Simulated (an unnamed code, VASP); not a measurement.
**BN in VASP and in the unnamed code**

```xyz
4
Lattice="2.5434 0.0000 0.0000 -1.2717 2.2027 0.0000 0.0000 0.0000 4.2070" Properties=species:S:1:pos:R:3 pbc="T T T"
B     1.2717    0.7342    0.0007
B     0.0000    1.4684    2.1042
N     1.2717    0.7342    1.5770
N     0.0000    1.4684    3.6805
```

Alike in both runs: task single point; functional HSE06; k mesh 6 × 6 × 4; occupations fermi-dirac, width 0.02 eV; no spin polarisation.

```csv
,VASP,unnamed code
version,VASP 6.6.1,unnamed code
potentials or method,"VASP PAW PBE potentials, release 64 (B, N)",PAW plane waves
plane-wave cutoff (eV),520,420
valence electrons in the cell,16,16
```

```tsv
	VASP	unnamed code	unnamed code less VASP
gap on the k mesh at the Fermi level (eV)	6.52	6.53	+0.014
pressure (GPa)	-3.7	-4.4	-0.68
traceless stress, the component that is largest in VASP (GPa)	-0.48	-0.43	+0.043
rms of the force components (eV/Å)	0.002	0.004	+0.0025
```

Atom by atom the forces differ by 0.002 eV/Å (rms over components). The unnamed code's warnings: stress exchange threshold loose, stress scf threshold loose.

The k mesh is coarse, so the values compare programs but aren't converged.

Run times:

- unnamed code: 31 s of wall time on 2 threads of an Arm Neoverse V2, started by `dft run input.yaml --threads 2 --pin off --max-ram 5632MiB --backend cpu --events-out ev --progress --plain --runs-dir out`.

Each run was timed once on a shared host, so it is rough. A time includes anything else that the run computed. The unnamed code was a development build. These times show the scale of the cost.
